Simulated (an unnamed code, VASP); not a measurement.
**LiF in VASP and in the unnamed code**

```
Li F
1.0
     0.00000    1.95375    1.95375
     1.95375    0.00000    1.95375
     1.95375    1.95375    0.00000
Li F
1 1
Direct
  0.00000 0.00000 0.00000
  0.50000 0.50000 0.50000
```

Alike in both runs: functional LDA; k mesh 14 × 14 × 14; occupations gaussian, width 0.02 eV; no spin polarisation.

The unnamed code relaxed the structure, and its values are those at the end. VASP's run is a single point on that final structure, the one shown.

```csv
,VASP,unnamed code
version,VASP 6.6.1,unnamed code
potentials or method,"VASP PAW LDA potentials, release 64 (Li_sv, F), cutoff 520 eV","scalar-relativistic, plane waves, PAW"
valence electrons in the cell,10,10
```

The unnamed code gave:

| Item | Value |
| --- | --- |
| gap on the k mesh at the Fermi level (eV) | 9.71 |
| least direct gap on the mesh (eV) | 9.71 |

**Question.** Which values does VASP return?

**Answer.** gap on the k mesh at the Fermi level (eV): 9.70; least direct gap on the mesh (eV): 9.70.

LDA's correlation is that of Perdew and Zunger in VASP and of Perdew and Wang (1992) in the unnamed code.

Noted on VASP's run: the cutoff is short for stress, so the pressure is rough.

How long it took:

- unnamed code: 3.9 s of wall time on 2 threads of an Arm Neoverse V1, started by `dft run input.yaml --threads 2 --pin off --max-ram 5120MiB --backend cpu --events-out ev --progress --plain --runs-dir out`.

Each run was timed once on a host shared with other jobs, which can slow it. The unnamed code's time covers its whole relaxation, of 3 steps. The unnamed code was a development build.
